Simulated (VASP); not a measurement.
# GaSb (F-43m) in VASP: single point with PBE

Aim: the single point of GaSb with PBE.

Everything below comes from runs of VASP 6.6.1. Logs are shortened: lines on timing, memory, paths and dates and some standing lists are left out, and cuts for length are marked.

## (1) The cell of the first run

It takes space group F-43m (No. 216, cubic). Conventional cell: a = 6.214 Å, b = 6.214 Å, c = 6.214 Å, α = 90.00°, β = 90.00°, γ = 90.00°. Within 3.5 Å of Ga (site symmetry -43m) lie 4 Sb at 2.69 Å. Within 3.5 Å of Sb (site symmetry -43m) lie 4 Ga at 2.69 Å.

## (2) Single point, PBE

POSCAR reads:

```
GaSb
1.0
    0.0000000000      3.1070295011      3.1070295011
    3.1070295011      0.0000000000      3.1070295011
    3.1070295011      3.1070295011      0.0000000000
Ga Sb
1 1
Direct
    0.0000000000      0.0000000000      0.0000000000
    0.2500000000      0.2500000000      0.2500000000
```

INCAR.step1 reads:

```
ALGO = Normal
EDIFF = 1E-6
ENCUT = 400
GGA = PE
GGA_COMPAT = False
ISIF = 2
ISMEAR = 0
LASPH = True
LCHARG = True
LORBIT = 11
LREAL = False
LWAVE = False
NBANDS = 16
NEDOS = 2001
NELM = 120
PREC = Accurate
SIGMA = 0.1
```

KPOINTS.step1 reads:

```
k-points
0
Gamma
  12 12 12
```

INCAR.step2 reads:

```
ALGO = Normal
EDIFF = 1E-6
ENCUT = 400
GGA = PE
GGA_COMPAT = False
ICHARG = 11
ISIF = 2
ISMEAR = -5
LASPH = True
LCHARG = False
LORBIT = 10
LREAL = False
LWAVE = False
NBANDS = 16
NEDOS = 1001
NELM = 120
PREC = Accurate
SIGMA = 0.1
```

KPOINTS.step2 reads:

```
k-points
0
Gamma
  18 18 18
```

Potentials or basis: VASP PAW PBE potentials, release 64 (Ga_d, Sb).

Launch:

```
$ cat potpaw_PBE.64/Ga_d/POTCAR potpaw_PBE.64/Sb/POTCAR > POTCAR
$ cp INCAR.step1 INCAR
$ cp KPOINTS.step1 KPOINTS
$ mpirun -np 1 vasp_std > vasp.out
$ cp INCAR.step2 INCAR
$ cp KPOINTS.step2 KPOINTS
$ mpirun -np 1 vasp_std > vasp.out
```

OUTCAR:

```text
EDIFF = 1E-6
   ENCUT = 400
   GGA = PE
   ICHARG = 11
   ISIF = 2
   ISMEAR = -5
   LASPH = True
   LORBIT = 10
   LREAL = False
   NELM = 120
   PREC = Accurate

 ion  position               nearest neighbor table
   1  0.000  0.000  0.000-   2 2.69   2 2.69   2 2.69   2 2.69
   2  0.250  0.250  0.250-   1 2.69   1 2.69   1 2.69   1 2.69

  LATTYP: Found a face centered cubic cell.
 ALAT       =     6.2140590022

  Lattice vectors:

 A1 = (   0.0000000000,   3.1070295011,   3.1070295011)
 A2 = (   3.1070295011,   0.0000000000,   3.1070295011)
 A3 = (   3.1070295011,   3.1070295011,   0.0000000000)

Analysis of symmetry for initial positions (statically):
=====================================================================
 Subroutine PRICEL returns:
 Original cell was already a primitive cell.

 Routine SETGRP: Setting up the symmetry group for a
 face centered cubic supercell.

 Subroutine GETGRP returns: Found 24 space group operations
 (whereof 24 operations were pure point group operations)
 out of a pool of 48 trial point group operations.

The static configuration has the point symmetry T_d .

Analysis of symmetry for dynamics (positions and initial velocities):
=====================================================================
 Subroutine PRICEL returns:
 Original cell was already a primitive cell.

 Routine SETGRP: Setting up the symmetry group for a
 face centered cubic supercell.

 Subroutine GETGRP returns: Found 24 space group operations
 (whereof 24 operations were pure point group operations)
 out of a pool of 48 trial point group operations.

The dynamic configuration has the point symmetry T_d .

 Subroutine INISYM returns: Found 24 space group operations
 (whereof 24 operations are pure point group operations),
 and found     1 'primitive' translations

----------------------------------------------------------------------------------------

                                     Primitive cell

  volume of cell :      59.9882

  direct lattice vectors                    reciprocal lattice vectors
     0.000000000  3.107029501  3.107029501    -0.160925411  0.160925411  0.160925411
     3.107029501  0.000000000  3.107029501     0.160925411 -0.160925411  0.160925411
     3.107029501  3.107029501  0.000000000     0.160925411  0.160925411 -0.160925411

  length of vectors
     4.394003259  4.394003259  4.394003259     0.278730988  0.278730988  0.278730988

  position of ions in fractional coordinates (direct lattice)
     0.000000000  0.000000000  0.000000000
     0.250000000  0.250000000  0.250000000

  ion indices of the primitive-cell ions
   primitive index   ion index
                 1           1
                 2           2

----------------------------------------------------------------------------------------

 KPOINTS: k-points

Automatic generation of k-mesh.
 Grid dimensions read from file:
 generate k-points for:   18   18   18

 Generating k-lattice:

  Cartesian coordinates                     Fractional coordinates (reciprocal lattice)
    -0.008940301  0.008940301  0.008940301     0.055555556  0.000000000  0.000000000
     0.008940301 -0.008940301  0.008940301     0.000000000  0.055555556  0.000000000
     0.008940301  0.008940301 -0.008940301     0.000000000  0.000000000  0.055555556

  Length of vectors
     0.015485055  0.015485055  0.015485055

  Shift w.r.t. Gamma in fractional coordinates (k-lattice)
     0.000000000  0.000000000  0.000000000

 TETIRR: Found    806 inequivalent tetrahedra from    34992

 Subroutine IBZKPT returns following result:
 ===========================================

 Found    195 irreducible k-points:

 Following reciprocal coordinates:
            Coordinates               Weight
  0.000000  0.000000  0.000000      1.000000
  0.055556  0.000000  0.000000      8.000000
  0.111111  0.000000  0.000000      8.000000
  0.166667  0.000000  0.000000      8.000000
  0.222222  0.000000  0.000000      8.000000
  0.277778  0.000000  0.000000      8.000000
[... 16 lines left out ...]
 -0.277778  0.055556  0.000000     24.000000
 -0.222222  0.055556  0.000000     24.000000
 [... further k-points ...]
   k-points           NKPTS =    195   k-points in BZ     NKDIM =    195   number of bands    NBANDS=     16
   number of dos      NEDOS =   1001   number of ions     NIONS =      2
   total plane-waves  NPLWV =  27000
   dimension x,y,z NGX =    30 NGY =   30 NGZ =   30
   dimension x,y,z NGXF=    60 NGYF=   60 NGZF=   60
   ions per type =               1   1
   NGX,Y,Z   is equivalent  to a cutoff of  11.35, 11.35, 11.35 a.u.
   NGXF,Y,Z  is equivalent  to a cutoff of  22.70, 22.70, 22.70 a.u.
 SYSTEM =  unknown system
   PREC   = accura    normal or accurate (medium, high low for compatibility)
   ISTART =      0    job   : 0-new  1-cont  2-samecut
   ICHARG =     11    charge: 1-file 2-atom 10-const
   ISPIN  =      1    spin polarized calculation?
   LNONCOLLINEAR =      F non collinear calculations
   LSORBIT =      F    spin-orbit coupling
   LASPH  =      T    aspherical Exc in radial PAW
   ENCUT  =  400.0 eV  29.40 Ry    5.42 a.u.   7.17  7.17  7.17*2*pi/ulx,y,z
   NELM   =    120;   NELMIN=  2; NELMDL=  0     # of ELM steps
   EDIFF  = 0.1E-05   stopping-criterion for ELM
   LREAL  =      F    real-space projection
   EDIFFG = 0.1E-04   stopping-criterion for IOM
   NSW    =      0    number of steps for IOM
   IBRION =     -1    ionic relax: 0-MD 1-quasi-New 2-CG
   NFREE  =      0    steps in history (QN), initial steepest desc. (CG)
   ISIF   =      2    stress and relaxation
   ISYM   =      2    0-nonsym 1-usesym 2-fastsym
   POTIM  = 0.5000    time-step for ionic-motion
   TEBEG  =    0.0;   TEEND  =   0.0 temperature during run
   PSTRESS=    0.0 pullay stress
   NELECT =      18.0000    total number of electrons
   NUPDOWN=      -1.0000    fix difference up-down
   EMIN   =  10.00;   EMAX   =-10.00  energy-range for DOS
   EFERMI =   0.00;   METHOD = LEGACY
   ISMEAR =    -5;   SIGMA  =   0.10  broadening in eV -4-tet -1-fermi 0-gaus
   EFERMI_NEDOS =   21; number of points for ismear=-14 and -15
   IALGO  =     38    algorithm
   IMIX   =      4    mixing-type and parameters
     AMIX     =   0.40;   BMIX     =  1.00
     AMIX_MAG =   1.60;   BMIX_MAG =  1.00
  volume/ion in A,a.u.               =      29.99       202.41
  Fermi-wavevector in a.u.,A,eV,Ry     =   1.095999  2.071138 16.343516  1.201215
  Thomas-Fermi vector in A             =   2.232333
   LORBIT       =     10    0 simple, 1 ext, 2 COOP (PROOUT), +10 PAW based schemes
   GGA     = PE    functional components
   LHFCALC =     F    Hartree Fock is set to
   AEXX    =    0.0000 exact exchange contribution
   IVDW    =     0    specifies the selected vdW correction
   LEPSILON=     F    determine dielectric tensor
   LRPA    =     F    only Hartree local field effects (RPA)
 non-spin polarized calculation
 Fermi weights with tetrahedron method with Bloechl corrections
  energy-cutoff  :      400.00
  volume of cell :       59.99
 maximum number of plane-waves:      1113
 NGX is ok and might be reduce to    30

 number of electron      18.0000017 magnetization

 Free energy of the ion-electron system (eV)
  ---------------------------------------------------
  ext. energy  EPLUGINS =         0.00000000
  ---------------------------------------------------
  free energy    TOTEN  =        -7.37177972 eV

  energy without entropy =       -7.37177972  energy(sigma->0) =       -7.37177972

 E-fermi :   4.4044     XC(G=0):  -8.8868

 val. band max:        4.4035155357   @ k =   0.0000   0.0000   0.0000
 cond. band min:       4.4035158917   @ k =   0.0000   0.0000   0.0000
 fundamental gap:      0.0000003560
 Fermi energy:         4.4044438353

 k-point     1 :       0.0000    0.0000    0.0000
  band No.  band energies     occupation
      1     -10.5430      2.00000
      2     -10.5430      2.00000
      3     -10.5430      2.00000
      4     -10.4993      2.00000
      5     -10.4993      2.00000
      6      -6.7584      2.00000
[... 8 lines left out ...]
     15      12.9066      0.00000
     16      12.9067      0.00000

 k-point     2 :       0.0556    0.0000    0.0000
  band No.  band energies     occupation
      1     -10.5438      2.00000
      2     -10.5428      2.00000
      3     -10.5428      2.00000
      4     -10.4994      2.00000
      5     -10.4994      2.00000
      6      -6.7283      2.00000
[... 8 lines left out ...]
     15      12.6334      0.00000
     16      12.6334      0.00000

 k-point     3 :       0.1111    0.0000    0.0000
  band No.  band energies     occupation
      1     -10.5457      2.00000
      2     -10.5418      2.00000
      3     -10.5418      2.00000
      4     -10.4995      2.00000
      5     -10.4995      2.00000
      6      -6.6390      2.00000
[... 8 lines left out ...]
     15      12.2448      0.00000
     16      12.2448      0.00000

 k-point     4 :       0.1667    0.0000    0.0000
  band No.  band energies     occupation
      1     -10.5488      2.00000
      2     -10.5405      2.00000
      3     -10.5405      2.00000
      4     -10.4996      2.00000
      5     -10.4996      2.00000
      6      -6.4929      2.00000
[... 8 lines left out ...]
     15      11.9771      0.00000
     16      11.9771      0.00000
[... 324 lines left out ...]
 k-point    22 :      -0.3333    0.0556    0.0000
  band No.  band energies     occupation
      1     -10.5616      2.00000
      2     -10.5355      2.00000
      3     -10.5349      2.00000
      4     -10.5000      2.00000
      5     -10.4993      2.00000
      6      -5.6778      2.00000
[... 8 lines left out ...]
     15      12.1975      0.00000
     16      13.2703      0.00000

 k-point    23 :      -0.2778    0.0556    0.0000
  band No.  band energies     occupation
      1     -10.5582      2.00000
      2     -10.5369      2.00000
      3     -10.5361      2.00000
      4     -10.5002      2.00000
      5     -10.4993      2.00000
      6      -5.9443      2.00000
[... 8 lines left out ...]
     15      11.7677      0.00000
     16      12.7605      0.00000

 k-point    24 :      -0.2222    0.0556    0.0000
  band No.  band energies     occupation
      1     -10.5544      2.00000
      2     -10.5385      2.00000
      3     -10.5376      2.00000
      4     -10.5003      2.00000
      5     -10.4994      2.00000
      6      -6.1941      2.00000
[... 8 lines left out ...]
     15      11.6687      0.00000
     16      12.4367      0.00000

 [... further k-points ...]

------------------------ aborting loop because EDIFF is reached ----------------------------------------

  FORCE on cell =-STRESS in cart. coord.  units (eV):
  Direction    XX          YY          ZZ          XY          YZ          ZX
  --------------------------------------------------------------------------------------
  -------------------------------------------------------------------------------------
  Total       -0.0707559     -0.0707559     -0.0707559     -0.0000000      0.0000000     -0.0000000
  in kB       -1.8897617     -1.8897617     -1.8897617     -0.0000000      0.0000000     -0.0000000
  external PRESSURE =      -1.8897617 kB  Pullay stress =       0.0000000 kB

 VOLUME and BASIS-vectors are now :
 -----------------------------------------------------------------------------
  energy-cutoff  :      400.00
  volume of cell :       59.99
      direct lattice vectors                 reciprocal lattice vectors
     0.000000000  3.107029501  3.107029501    -0.160925411  0.160925411  0.160925411
     3.107029501  0.000000000  3.107029501     0.160925411 -0.160925411  0.160925411
     3.107029501  3.107029501  0.000000000     0.160925411  0.160925411 -0.160925411

 POSITION                                       TOTAL-FORCE (eV/Angst)
 -----------------------------------------------------------------------------------
      0.00000      0.00000      0.00000        -0.000000     -0.000000     -0.000000
      1.55351      1.55351      1.55351         0.000000      0.000000      0.000000
 -----------------------------------------------------------------------------------
    total drift:                               -0.000000     -0.000000     -0.000000

  FREE ENERGIE OF THE ION-ELECTRON SYSTEM (eV)
  ---------------------------------------------------
  free  energy   TOTEN  =        -7.3717797250 eV

  energy  without entropy=       -7.3717797250  energy(sigma->0) =       -7.37177972

 total charge

# of ion       s       p       d       tot
------------------------------------------
    1        0.913   0.722   9.957  11.592
    2        1.135   1.311   0.025   2.470
--------------------------------------------------
tot          2.047   2.033   9.982  14.062
```

Wall time 2.2 min (1 thread of Intel Xeon (Emerald Rapids), shared host); peak memory 0.26 GiB.

Results:

| Property | Result |
| --- | --- |
| Valence electrons inside the program's atomic spheres | Ga 11.59; Sb 2.47 |

Levels at points of the mesh, in eV from the Fermi level:
```tsv
k point	band 6	band 7	band 8	band 9	band 10	band 11	band 12	band 13
(0.00, 0.00, 0.00)	-11.16	-0.29	0.00	0.00	0.00	2.79	2.79	2.79
(0.50, 0.00, 0.00)	-9.66	-6.14	-1.08	-1.08	0.31	3.74	3.74	6.49
(0.50, 0.50, 0.00)	-8.89	-6.61	-2.42	-2.42	0.95	1.34	8.38	8.38
```

Caveat: spin-orbit coupling is left out, which moves the levels of the heavy elements.
